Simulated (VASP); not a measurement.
# AcAs (F-43m) in VASP: further runs

The runs below take AcAs through single point, with PBE.

All numbers are computed with VASP 6.6.1; they aren't measurements. Logs are shortened: lines on timing, memory, paths and dates and some standing lists are left out, and cuts for length are marked.

## Step 1: The cell of the first run

The structure is cubic, space group F-43m (No. 216). The conventional cell has a = 7.105 Å, b = 7.105 Å, c = 7.105 Å, α = 90.00°, β = 90.00°, γ = 90.00°. Ac (site symmetry -43m) has 4 As at 3.08 Å within 4.0 Å. Within 4.0 Å of As (site symmetry -43m) lie 4 Ac at 3.08 Å.

## Step 2: Single point, PBE (44.83 Å³/atom)

File INCAR:

```
PREC = Accurate
ENCUT = 500
EDIFF = 1E-6
ISMEAR = 0
SIGMA = 0.05
LREAL = F
LASPH = T
NELM = 200
ALGO = Normal
ISIF = 2
LWAVE = F
LCHARG = F
GGA = PE
NBANDS = 15
GGA_COMPAT = F
LMAXMIX = 6
```

File KPOINTS:

```
regular mesh
0
Gamma
  4 4 4
```

File POSCAR:

```
AcAs
1.0
    0.0000000000      3.5524854128      3.5524854128
    3.5524854128      0.0000000000      3.5524854128
    3.5524854128      3.5524854128      0.0000000000
Ac As
1 1
Direct
    0.0000000000      0.0000000000      0.0000000000
    0.2500000000      0.2500000000      0.2500000000
```

Potentials or basis: VASP PAW PBE potentials, release 64 (Ac, As).

The run is started by

```bash
cat potpaw_PBE.64/Ac/POTCAR potpaw_PBE.64/As/POTCAR > POTCAR
mpirun -np 1 vasp_std > vasp.out
```

OUTCAR:

```text
PREC = Accurate
   ENCUT = 500
   EDIFF = 1E-6
   ISMEAR = 0
   LREAL = F
   LASPH = T
   NELM = 200
   ISIF = 2
   GGA = PE

 ion  position               nearest neighbor table
   1  0.000  0.000  0.000-   2 3.08   2 3.08   2 3.08   2 3.08
   2  0.250  0.250  0.250-   1 3.08   1 3.08   1 3.08   1 3.08

  LATTYP: Found a face centered cubic cell.
 ALAT       =     7.1049708256

  Lattice vectors:

 A1 = (   0.0000000000,   3.5524854128,   3.5524854128)
 A2 = (   3.5524854128,   0.0000000000,   3.5524854128)
 A3 = (   3.5524854128,   3.5524854128,   0.0000000000)

Analysis of symmetry for initial positions (statically):
=====================================================================
 Subroutine PRICEL returns:
 Original cell was already a primitive cell.

 Routine SETGRP: Setting up the symmetry group for a
 face centered cubic supercell.

 Subroutine GETGRP returns: Found 24 space group operations
 (whereof 24 operations were pure point group operations)
 out of a pool of 48 trial point group operations.

The static configuration has the point symmetry T_d .

Analysis of symmetry for dynamics (positions and initial velocities):
=====================================================================
 Subroutine PRICEL returns:
 Original cell was already a primitive cell.

 Routine SETGRP: Setting up the symmetry group for a
 face centered cubic supercell.

 Subroutine GETGRP returns: Found 24 space group operations
 (whereof 24 operations were pure point group operations)
 out of a pool of 48 trial point group operations.

The dynamic configuration has the point symmetry T_d .

 Subroutine INISYM returns: Found 24 space group operations
 (whereof 24 operations are pure point group operations),
 and found     1 'primitive' translations

----------------------------------------------------------------------------------------

                                     Primitive cell

  volume of cell :      89.6658

  direct lattice vectors                    reciprocal lattice vectors
     0.000000000  3.552485413  3.552485413    -0.140746531  0.140746531  0.140746531
     3.552485413  0.000000000  3.552485413     0.140746531 -0.140746531  0.140746531
     3.552485413  3.552485413  0.000000000     0.140746531  0.140746531 -0.140746531

  length of vectors
     5.023973051  5.023973051  5.023973051     0.243780144  0.243780144  0.243780144

  position of ions in fractional coordinates (direct lattice)
     0.000000000  0.000000000  0.000000000
     0.250000000  0.250000000  0.250000000

  ion indices of the primitive-cell ions
   primitive index   ion index
                 1           1
                 2           2

----------------------------------------------------------------------------------------

 KPOINTS: regular mesh

Automatic generation of k-mesh.
 Grid dimensions read from file:
 generate k-points for:    4    4    4

 Generating k-lattice:

  Cartesian coordinates                     Fractional coordinates (reciprocal lattice)
    -0.035186633  0.035186633  0.035186633     0.250000000  0.000000000  0.000000000
     0.035186633 -0.035186633  0.035186633     0.000000000  0.250000000  0.000000000
     0.035186633  0.035186633 -0.035186633     0.000000000  0.000000000  0.250000000

  Length of vectors
     0.060945036  0.060945036  0.060945036

  Shift w.r.t. Gamma in fractional coordinates (k-lattice)
     0.000000000  0.000000000  0.000000000

 Subroutine IBZKPT returns following result:
 ===========================================

 Found      8 irreducible k-points:

 Following reciprocal coordinates:
            Coordinates               Weight
  0.000000  0.000000  0.000000      1.000000
  0.250000  0.000000  0.000000      8.000000
  0.500000  0.000000  0.000000      4.000000
  0.250000  0.250000  0.000000      6.000000
  0.500000  0.250000  0.000000     24.000000
 -0.250000  0.250000  0.000000     12.000000
  0.500000  0.500000  0.000000      3.000000
 -0.250000  0.500000  0.250000      6.000000
   k-points           NKPTS =      8   k-points in BZ     NKDIM =      8   number of bands    NBANDS=     15
   number of dos      NEDOS =    301   number of ions     NIONS =      2
   total plane-waves  NPLWV =  64000
   dimension x,y,z NGX =    40 NGY =   40 NGZ =   40
   dimension x,y,z NGXF=    80 NGYF=   80 NGZF=   80
   ions per type =               1   1
   NGX,Y,Z   is equivalent  to a cutoff of  13.24, 13.24, 13.24 a.u.
   NGXF,Y,Z  is equivalent  to a cutoff of  26.47, 26.47, 26.47 a.u.
 SYSTEM =  unknown system
   PREC   = accura    normal or accurate (medium, high low for compatibility)
   ISTART =      0    job   : 0-new  1-cont  2-samecut
   ICHARG =      2    charge: 1-file 2-atom 10-const
   ISPIN  =      1    spin polarized calculation?
   LNONCOLLINEAR =      F non collinear calculations
   LSORBIT =      F    spin-orbit coupling
   LASPH  =      T    aspherical Exc in radial PAW
   ENCUT  =  500.0 eV  36.75 Ry    6.06 a.u.   9.16  9.16  9.16*2*pi/ulx,y,z
   NELM   =    200;   NELMIN=  2; NELMDL= -5     # of ELM steps
   EDIFF  = 0.1E-05   stopping-criterion for ELM
   LREAL  =      F    real-space projection
   EDIFFG = 0.1E-04   stopping-criterion for IOM
   NSW    =      0    number of steps for IOM
   IBRION =     -1    ionic relax: 0-MD 1-quasi-New 2-CG
   NFREE  =      0    steps in history (QN), initial steepest desc. (CG)
   ISIF   =      2    stress and relaxation
   ISYM   =      2    0-nonsym 1-usesym 2-fastsym
   POTIM  = 0.5000    time-step for ionic-motion
   TEBEG  =    0.0;   TEEND  =   0.0 temperature during run
   PSTRESS=    0.0 pullay stress
   NELECT =      16.0000    total number of electrons
   NUPDOWN=      -1.0000    fix difference up-down
   EMIN   =  10.00;   EMAX   =-10.00  energy-range for DOS
[... 5 lines left out ...]
     AMIX     =   0.40;   BMIX     =  1.00
     AMIX_MAG =   1.60;   BMIX_MAG =  1.00
  volume/ion in A,a.u.               =      44.83       302.55
  Fermi-wavevector in a.u.,A,eV,Ry     =   0.921664  1.741692 11.557661  0.849464
  Thomas-Fermi vector in A             =   2.047105
   LORBIT       =      0    0 simple, 1 ext, 2 COOP (PROOUT), +10 PAW based schemes
   GGA     = PE    functional components
   LHFCALC =     F    Hartree Fock is set to
   AEXX    =    0.0000 exact exchange contribution
   IVDW    =     0    specifies the selected vdW correction
   LEPSILON=     F    determine dielectric tensor
   LRPA    =     F    only Hartree local field effects (RPA)
 non-spin polarized calculation
 Gauss-broadening in eV      SIGMA  =   0.05
  energy-cutoff  :      500.00
  volume of cell :       89.67
 maximum number of plane-waves:      2284
 NGX is ok and might be reduce to    40
   NGX = 19   NGY = 19   NGZ = 19

 number of electron      16.0000000 magnetization

 Free energy of the ion-electron system (eV)
  ---------------------------------------------------
  ext. energy  EPLUGINS =         0.00000000
  ---------------------------------------------------
  free energy    TOTEN  =       -10.79462582 eV

  energy without entropy =      -10.79462582  energy(sigma->0) =      -10.79462582

 E-fermi :   2.6662     XC(G=0):  -7.9286

 val. band max:        2.4442176843   @ k =  -0.2500   0.5000   0.2500
 cond. band min:       3.5271110157   @ k =   0.0000   0.0000   0.0000
 fundamental gap:      1.0828933314
 Fermi energy:         2.6662041226

 k-point     1 :       0.0000    0.0000    0.0000
  band No.  band energies     occupation
      1     -32.3163      2.00000
      2     -12.0020      2.00000
      3     -12.0020      2.00000
      4     -12.0020      2.00000
      5      -6.5994      2.00000
      6       1.3543      2.00000
      7       1.3543      2.00000
      8       1.3543      2.00000
      9       3.5271      0.00000
     10       5.6110      0.00000
     11       5.6110      0.00000
     12       7.1024      0.00000
     13       7.1024      0.00000
     14       7.1024      0.00000
     15       8.5233      0.00000

 k-point     2 :       0.2500    0.0000    0.0000
  band No.  band energies     occupation
      1     -32.3139      2.00000
      2     -12.1531      2.00000
      3     -12.0183      2.00000
      4     -12.0183      2.00000
      5      -6.3141      2.00000
      6       0.9996      2.00000
      7       1.5487      2.00000
      8       1.5487      2.00000
      9       4.8923      0.00000
     10       5.3553      0.00000
     11       5.3553      0.00000
     12       6.9228      0.00000
     13       7.8105      0.00000
     14       7.8105      0.00000
     15       7.8389      0.00000

 k-point     3 :       0.5000    0.0000    0.0000
  band No.  band energies     occupation
      1     -32.3115      2.00000
      2     -12.2916      2.00000
      3     -12.0344      2.00000
      4     -12.0344      2.00000
      5      -6.0570      2.00000
      6       1.1649      2.00000
      7       1.7090      2.00000
      8       1.7090      2.00000
      9       5.3356      0.00000
     10       5.7452      0.00000
     11       5.9135      0.00000
     12       5.9135      0.00000
     13       6.7793      0.00000
     14       6.7793      0.00000
     15       8.1089      0.00000
[... 55 lines left out ...]
 k-point     7 :       0.5000    0.5000    0.0000
  band No.  band energies     occupation
      1     -32.3099      2.00000
      2     -12.3115      2.00000
      3     -12.0814      2.00000
      4     -12.0814      2.00000
      5      -5.8635      2.00000
      6       0.4941      2.00000
      7       2.4285      2.00000
      8       2.4285      2.00000
      9       3.9926      0.00000
     10       5.3748      0.00000
     11       6.6859      0.00000
     12       6.6859      0.00000
     13       6.8302      0.00000
     14       7.5238      0.00000
     15       7.9977      0.00000

 k-point     8 :      -0.2500    0.5000    0.2500
  band No.  band energies     occupation
      1     -32.3099      2.00000
      2     -12.2760      2.00000
      3     -12.1201      2.00000
      4     -12.0827      2.00000
      5      -5.8552      2.00000
      6       1.1742      2.00000
      7       1.4448      2.00000
      8       2.4442      2.00000
      9       3.9300      0.00000
     10       5.3256      0.00000
     11       6.4002      0.00000
     12       6.6646      0.00000
     13       7.9130      0.00000
     14       8.0187      0.00000
     15       8.1340      0.00000

------------------------ aborting loop because EDIFF is reached ----------------------------------------

  FORCE on cell =-STRESS in cart. coord.  units (eV):
  Direction    XX          YY          ZZ          XY          YZ          ZX
  --------------------------------------------------------------------------------------
  -------------------------------------------------------------------------------------
  Total       -0.4699338     -0.4699338     -0.4699338      0.0000000     -0.0000000     -0.0000000
  in kB       -8.3969259     -8.3969259     -8.3969259      0.0000000     -0.0000000     -0.0000000
  external PRESSURE =      -8.3969259 kB  Pullay stress =       0.0000000 kB

 VOLUME and BASIS-vectors are now :
 -----------------------------------------------------------------------------
  energy-cutoff  :      500.00
  volume of cell :       89.67
      direct lattice vectors                 reciprocal lattice vectors
     0.000000000  3.552485413  3.552485413    -0.140746531  0.140746531  0.140746531
     3.552485413  0.000000000  3.552485413     0.140746531 -0.140746531  0.140746531
     3.552485413  3.552485413  0.000000000     0.140746531  0.140746531 -0.140746531

 POSITION                                       TOTAL-FORCE (eV/Angst)
 -----------------------------------------------------------------------------------
      0.00000      0.00000      0.00000         0.000000      0.000000      0.000000
      1.77624      1.77624      1.77624        -0.000000     -0.000000     -0.000000
 -----------------------------------------------------------------------------------
    total drift:                               -0.000000     -0.000000      0.000000

  FREE ENERGIE OF THE ION-ELECTRON SYSTEM (eV)
  ---------------------------------------------------
  free  energy   TOTEN  =       -10.7946258217 eV

  energy  without entropy=      -10.7946258217  energy(sigma->0) =      -10.79462582
```

Wall time 29 s (1 thread of AMD EPYC 7R43 (Zen 3), shared host); peak memory 0.2 GiB.

What came out:

| Property | Result |
| --- | --- |
| Free energy | -10.7946 eV |
| Pressure | -0.8 GPa |
| Band gap on the k mesh | 1.08 eV (least direct gap 1.49 eV) |

Levels at points of the mesh, in eV from the valence-band top:
```csv
k point,band 5,band 6,band 7,band 8,band 9,band 10,band 11,band 12
"(0.00, 0.00, 0.00)",-9.04,-1.09,-1.09,-1.09,1.08,3.17,3.17,4.66
"(0.50, 0.00, 0.00)",-8.50,-1.28,-0.74,-0.74,2.89,3.30,3.47,3.47
"(0.50, 0.50, 0.00)",-8.31,-1.95,-0.02,-0.02,1.55,2.93,4.24,4.24
```

Caveat: spin-orbit coupling is left out, which moves the levels of the heavy elements. A k mesh can miss the band edges.

## Step 3: Single point, PBE (43.81 Å³/atom)

This run uses another cell than the first one, of 43.81 Å³/atom.

File INCAR:

```
SYSTEM = AcAs
PREC     = Accurate       ! precision mode
ENCUT    = 500            ! plane-wave cutoff, eV
EDIFF    = 1E-6           ! SCF threshold, eV
ISMEAR   = 0              ! smearing method
SIGMA    = 0.05           ! smearing width, eV
LREAL    = .False.        ! projectors in reciprocal space
LASPH    = .True.         ! aspherical terms in the spheres
NELM     = 200            ! most SCF steps
ALGO     = Normal         ! electronic algorithm
ISIF     = 2              ! what is computed and relaxed
LWAVE    = .False.        ! write WAVECAR
LCHARG   = .False.        ! write CHGCAR
GGA      = PE             ! functional
NBANDS   = 15             ! bands
GGA_COMPAT= .False.      
LMAXMIX  = 6              ! l up to which the mixer works
```

File KPOINTS:

```
Automatic mesh
0
Gamma
  4 4 4
  0 0 0
```

File POSCAR:

```
AcAs
1.0
    0.0000000000      3.5251517455      3.5251517455
    3.5251517455      0.0000000000      3.5251517455
    3.5251517455      3.5251517455      0.0000000000
Ac As
1 1
Direct
    0.0000000000      0.0000000000      0.0000000000
    0.2500000000      0.2500000000      0.2500000000
```

Potentials or basis: VASP PAW PBE potentials, release 64 (Ac, As).

The run is started by

```bash
cat potpaw_PBE.64/Ac/POTCAR potpaw_PBE.64/As/POTCAR > POTCAR
mpirun -np 1 vasp_std > vasp.out
```

OUTCAR:

```text
SYSTEM = AcAs
   PREC = Accurate
   ENCUT = 500
   EDIFF = 1E-6
   ISMEAR = 0
   LREAL = .False.
   LASPH = .True.
   NELM = 200
   ISIF = 2
   GGA = PE

 ion  position               nearest neighbor table
   1  0.000  0.000  0.000-   2 3.05   2 3.05   2 3.05   2 3.05
   2  0.250  0.250  0.250-   1 3.05   1 3.05   1 3.05   1 3.05

  LATTYP: Found a face centered cubic cell.
 ALAT       =     7.0503034910

  Lattice vectors:

 A1 = (   0.0000000000,   3.5251517455,   3.5251517455)
[... 310 lines left out ...]

------------------------ aborting loop because EDIFF is reached ----------------------------------------

  FORCE on cell =-STRESS in cart. coord.  units (eV):
  Direction    XX          YY          ZZ          XY          YZ          ZX
  --------------------------------------------------------------------------------------
  -------------------------------------------------------------------------------------
  Total        0.0024246      0.0024246      0.0024246      0.0000000      0.0000000      0.0000000
  in kB        0.0443394      0.0443394      0.0443394      0.0000000      0.0000000      0.0000000
  external PRESSURE =       0.0443394 kB  Pullay stress =       0.0000000 kB

 VOLUME and BASIS-vectors are now :
 -----------------------------------------------------------------------------
  energy-cutoff  :      500.00
  volume of cell :       87.61
      direct lattice vectors                 reciprocal lattice vectors
     0.000000000  3.525151746  3.525151746    -0.141837866  0.141837866  0.141837866
     3.525151746  0.000000000  3.525151746     0.141837866 -0.141837866  0.141837866
     3.525151746  3.525151746  0.000000000     0.141837866  0.141837866 -0.141837866

 POSITION                                       TOTAL-FORCE (eV/Angst)
 -----------------------------------------------------------------------------------
      0.00000      0.00000      0.00000         0.000000      0.000000      0.000000
      1.76258      1.76258      1.76258        -0.000000     -0.000000     -0.000000
 -----------------------------------------------------------------------------------
    total drift:                               -0.000000     -0.000000      0.000000

  FREE ENERGIE OF THE ION-ELECTRON SYSTEM (eV)
  ---------------------------------------------------
  free  energy   TOTEN  =       -10.7999988718 eV

  energy  without entropy=      -10.7999988718  energy(sigma->0) =      -10.79999887
```

Wall time 22 s (1 thread of AMD EPYC 7R43 (Zen 3), shared host); peak memory 0.18 GiB.

Results:

```yaml
Free_energy: -10.8000 eV
Pressure: 0.0 GPa
Band_gap_on_the_k_mesh: 1.10 eV (least direct gap 1.47 eV)
```

Caveat: spin-orbit coupling is left out, which moves the levels of the heavy elements.

## Step 4: Single point, PBE (47.19 Å³/atom)

This run uses another cell than the first one, of 47.19 Å³/atom.

File INCAR:

```
SYSTEM = AcAs
PREC = Accurate
ENCUT = 500
EDIFF = 1E-6
ISMEAR = 0
SIGMA = 0.05
LREAL = .FALSE.
LASPH = .TRUE.
NELM = 200
ALGO = Normal
ISIF = 2
LWAVE = .FALSE.
LCHARG = .FALSE.
GGA = PE
NBANDS = 15
GGA_COMPAT = .FALSE.
LMAXMIX = 6
```

File KPOINTS:

```
regular mesh
0
G
  4 4 4
  0 0 0
```

File POSCAR:

```
AcAs
1.0
    0.0000000000      3.6137472002      3.6137472002
    3.6137472002      0.0000000000      3.6137472002
    3.6137472002      3.6137472002      0.0000000000
Ac As
1 1
Direct
    0.0000000000      0.0000000000      0.0000000000
    0.2500000000      0.2500000000      0.2500000000
```

The run is started by

```bash
cat potpaw_PBE.64/Ac/POTCAR potpaw_PBE.64/As/POTCAR > POTCAR
mpirun -np 1 vasp_std > vasp.out
```

It took 29 s on 1 thread of AMD EPYC 7R43 (Zen 3), shared host; peak memory 0.21 GiB.

Results (log left out):

- Free energy: -10.7453 eV
- Pressure: -2.5 GPa
- Band gap on the k mesh: 1.04 eV (least direct gap 1.51 eV)

Levels at points of the mesh, in eV from the valence-band top:
```csv
k point,band 5,band 6,band 7,band 8,band 9,band 10,band 11,band 12
"(0.00, 0.00, 0.00)",-8.92,-0.98,-0.98,-0.98,1.04,3.11,3.11,4.59
"(0.50, 0.00, 0.00)",-8.46,-1.24,-0.66,-0.66,2.85,3.25,3.40,3.40
"(0.50, 0.50, 0.00)",-8.30,-1.82,-0.02,-0.02,1.57,2.86,4.13,4.13
```

Caveat: spin-orbit coupling is left out, which moves the levels of the heavy elements. A k mesh can miss the band edges.

## Step 5: Summary

```csv
cell,gap on the mesh (eV),pressure (GPa)
"a = 5.024 Å, angles 60.0°, 2 atoms",1.08,-0.8
"a = 4.985 Å, angles 60.0°, 2 atoms",1.10,0.0
"a = 5.111 Å, angles 60.0°, 2 atoms",1.04,-2.5
```

Alike in all rows: task single point; level PBE; potentials or basis VASP PAW PBE potentials, release 64 (Ac, As); no spin polarisation; k mesh 4 × 4 × 4; cutoff (eV) 500; smearing gaussian 0.05 eV.

Caveats: spin-orbit coupling is left out, which moves the levels of the heavy elements.

Total energies depend on the potentials used, so only differences within one code and one set of settings carry meaning.
